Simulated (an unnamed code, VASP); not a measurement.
# One calculation of SiC, two programs

File INCAR:

```
SYSTEM = SiC
  PREC = Accurate
  ENCUT = 520
  EDIFF = 1E-7
  ISMEAR = 0
  SIGMA = 0.02
  LREAL = .FALSE.
  LASPH = .TRUE.
  NELM = 120
  ALGO = Normal
  ISIF = 2
  LWAVE = .FALSE.
  LCHARG = .FALSE.
  GGA = CA
  IBRION = 2
  NSW = 60
  EDIFFG = -0.002
  GGA_COMPAT = .FALSE.
  NELMIN = 4
```

KPOINTS

```
Automatic mesh
0
G
  10 10 10
  0 0 0
```

POSCAR

```
SiC
1.0
   -0.0173162677      2.1688625294      2.1861787971
    2.1688625294     -0.0173162677      2.1861787971
    2.1515462617      2.1515462617      0.0000000000
Si C
1 1
Direct
    0.0000000000      0.0000000000      0.0000000000
    0.2500000000      0.2500000000      0.2500000000
```

Input for the unnamed code:

```yaml
crystal:
  lattice:
    - [-0.0173162677, 2.1688625294, 2.1861787971]
    - [2.1688625294, -0.0173162677, 2.1861787971]
    - [2.1515462617, 2.1515462617, 0.0]
  atoms:
    - { symbol: Si, position: [0.0, 0.0, 0.0] }
    - { symbol: C, position: [0.25, 0.25, 0.25] }
basis:
  ecutwfc: 420
kpoints:
  mp_grid: { grid: [10, 10, 10] }
hamiltonian:
  xc: lda
  pseudopotentials: { kind: paw, paw: { folder: soft_1 } }
scf:
  occupations: { method: gaussian, width: 0.02 }
output:
  forces: true
  stress: true
  eigenvalues: true
relax:
  adjacent_minimum: "off"
  f_tol: 0.002
  max_steps: 40
```

Change from the starting cell: strained cell.

Alike in both runs: task relaxation of the atoms; functional LDA; k mesh 10 × 10 × 10; occupations gaussian, width 0.02 eV; no spin polarisation.

|  | VASP | unnamed code |
| --- | --- | --- |
| version | VASP 6.6.1 | unnamed code |
| potentials or method | VASP PAW LDA potentials, release 64 (Si, C), cutoff 520 eV | scalar-relativistic, plane waves, PAW |
| valence electrons in the cell | 8 | 8 |

```tsv
	VASP	unnamed code	unnamed code less VASP
gap on the k mesh at the Fermi level, each at its own relaxed structure (eV)	1.17	1.19	+0.014
```

LDA's correlation is that of Perdew and Zunger in VASP and of Perdew and Wang (1992) in the unnamed code. The unnamed code's warnings: stress scf threshold loose.

How long it took:

|  | unnamed code | VASP |
| --- | --- | --- |
| wall time | 3.3 s | not given |
| run on | 4 threads | 1 core |
| processor | Arm Neoverse V2 | Intel Xeon 6975P-C (Granite Rapids) |
| launch command | `dft run input.yaml --threads 4 --pin off --max-ram 10240MiB --backend cpu --events-out ev --progress --plain --runs-dir out` | `mpirun -np 1 vasp_std > vasp.out` |

Each run was timed once on a host shared with other jobs, which can slow it. The unnamed code's time covers its whole relaxation, of 4 steps. The unnamed code was a development build.
